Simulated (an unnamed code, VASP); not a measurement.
GaO2: VASP beside the unnamed code

The input INCAR:

```
PREC = Accurate
ENCUT = 600
EDIFF = 1E-7
ISMEAR = 0
SIGMA = 0.1
LREAL = False
LASPH = True
NELM = 150
ALGO = Normal
ISIF = 3
LWAVE = False
LCHARG = False
ISPIN = 2
MAGMOM = 0 0 0.45 0.45 0.45 0.45
LORBIT = 11
GGA = PE
IBRION = 2
NSW = 80
EDIFFG = -0.05
KPAR = 4
```

The input KPOINTS:

```
Automatic mesh
0
Gamma
  6 6 8
```

The input POSCAR:

```
GaO2
1.0
    4.1701950153      0.0000000000      0.0000000000
    0.0000000000      4.1706027647      0.0000000000
    0.0000000000      0.0000000000      2.8155172352
Ga O
2 4
Direct
    0.0000000000      0.0000000000      0.5000000000
    0.5000000000      0.5000000000      0.0000000000
    0.2989318649      0.2989729264      0.5000000000
    0.7010681351      0.7010270736      0.5000000000
    0.2010681351      0.7989729264      0.0000000000
    0.7989318649      0.2010270736      0.0000000000
```

Input for the unnamed code:

```yaml
crystal:
  lattice:
    - [4.1701950153, 0.0, 0.0]
    - [0.0, 4.1706027647, 0.0]
    - [0.0, 0.0, 2.8155172352]
  atoms:
    - { symbol: Ga, position: [0.0, 0.0, 0.5] }
    - { symbol: Ga, position: [0.5, 0.5, 0.0] }
    - { symbol: O, position: [0.2989318649, 0.2989729264, 0.5], spin: 0.45 }
    - { symbol: O, position: [0.7010681351, 0.7010270736, 0.5], spin: 0.45 }
    - { symbol: O, position: [0.2010681351, 0.7989729264, 0.0], spin: 0.45 }
    - { symbol: O, position: [0.7989318649, 0.2010270736, 0.0], spin: 0.45 }
basis:
  ecutwfc: 420
kpoints:
  mp_grid: { grid: [6, 6, 8] }
hamiltonian:
  xc: pbe
scf:
  occupations: { method: gaussian, width: 0.1 }
output:
  forces: true
  stress: true
  eigenvalues: true
  populations: true
magnetization:
  spin_polarized: true
relax:
  adjacent_minimum: "off"
  f_tol: 0.05
  max_steps: 60
  cell: { stress_tol: 0.5 }
```

Alike in both runs: task relaxation of cell and atoms; functional PBE; k mesh 6 × 6 × 8; occupations gaussian, width 0.1 eV; collinear spin.

```csv
,VASP,unnamed code
version,VASP 6.6.1,unnamed code
potentials or method,"VASP PAW PBE potentials, release 64 (Ga_d, O), cutoff 600 eV","scalar-relativistic, plane waves, PAW"
valence electrons in the cell,50,50
```

|  | VASP | unnamed code | unnamed code less VASP |
| --- | --- | --- | --- |
| gap on the k mesh at the Fermi level, each at its own relaxed structure (eV) | none | none | - |
| net moment per atom (μB) | 0.33 | 0.33 | 0.000 |
| size of the moment on the site where the two differ most (μB) | 0.43 | 0.45 | +0.026 |
| relaxed volume (Å³/atom) | 10.92 | 10.84 | -0.082 |
| relaxed length of the cell vector where the two differ most in proportion (Å) | 3.059 | 3.050 | -0.0094 |

Site moments also hang on the region over which each program counts them. A gap of «none» marks a metal or a gap that the smearing closes.

Noted on VASP's run: the volume moved by over 15 %.

Time and hardware:

|  | VASP | unnamed code |
| --- | --- | --- |
| wall time | not given | 139 s |
| run on | 4 cores (one MPI rank each) | 1 thread |
| processor | virtual AMD Turin | Arm Neoverse V2 |
| launch command | `mpirun -np 4 vasp_std > vasp.out` | `dft run input.yaml --threads 1 --pin off --max-ram 2560MiB --backend cpu --events-out ev --progress --plain --runs-dir out` |

Each run was timed once on a shared host, so it is rough. The unnamed code's time covers its whole relaxation, of 9 steps. The unnamed code was a development build. These times show the scale of the cost.
